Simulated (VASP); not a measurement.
Wanted: the native input for a VASP 6.6.1 run.

```
Task                   : single point
Functional             : LDA
Potentials or basis    : VASP PAW LDA potentials, release 64 (Zr_sv, S)
Cutoff                 : 520 eV
k mesh                 : 16 × 16 × 16
Occupations            : gaussian, width 0.15 eV
Spin                   : collinear spin
Starting moments       : [0.2, 0.0] μB
Fixed moment           : 0.2 μB
Dipole correction      : no
Further INCAR settings : ALGO = Normal; EDIFF = 1e-07; NBANDS = 20
```

The structure of ZrS lies in POSCAR:

```
ZrS
1.0
    0.0000000000      2.5671447275      2.5671447275
    2.5671447275      0.0000000000      2.5671447275
    2.5671447275      2.5671447275      0.0000000000
Zr S
1 1
Direct
    0.0000000000      0.0000000000      0.0000000000
    0.5000000000      0.5000000000      0.5000000000
```

One way to write it, as run:

INCAR

```
SYSTEM = ZrS
PREC = Accurate
ENCUT = 520
EDIFF = 1E-7
ISMEAR = 0
SIGMA = 0.15
LREAL = .False.
LASPH = .True.
NELM = 150
ALGO = Normal
ISIF = 2
LWAVE = .False.
LCHARG = .False.
ISPIN = 2
MAGMOM = 0.2 0
LORBIT = 11
NUPDOWN = 0.2
LMAXMIX = 4
GGA = CA
NBANDS = 20
```

KPOINTS

```
Automatic mesh
0
Gamma
  16 16 16
  0 0 0
```

Potentials or basis: VASP PAW LDA potentials, release 64 (Zr_sv, S).

Command:

```bash
$ cat potpaw_LDA.64/Zr_sv/POTCAR potpaw_LDA.64/S/POTCAR > POTCAR
$ mpirun -np 1 vasp_std > vasp.out
```

Results of the run:

The pressure is 0.3 GPa, the net moment is 0.20 μB per cell and the site moments are Zr +0.12; S +0.01 μB. The valence electrons inside the program's atomic spheres are Zr 9.92; S 3.79.

Caveat: the total moment is fixed, so each spin has its own Fermi level and the state may be an excited one.

Wall time 81 s on 1 thread of AMD EPYC 9R45 96-Core Processor (Zen 5) (shared host), peak memory 0.23 GiB.
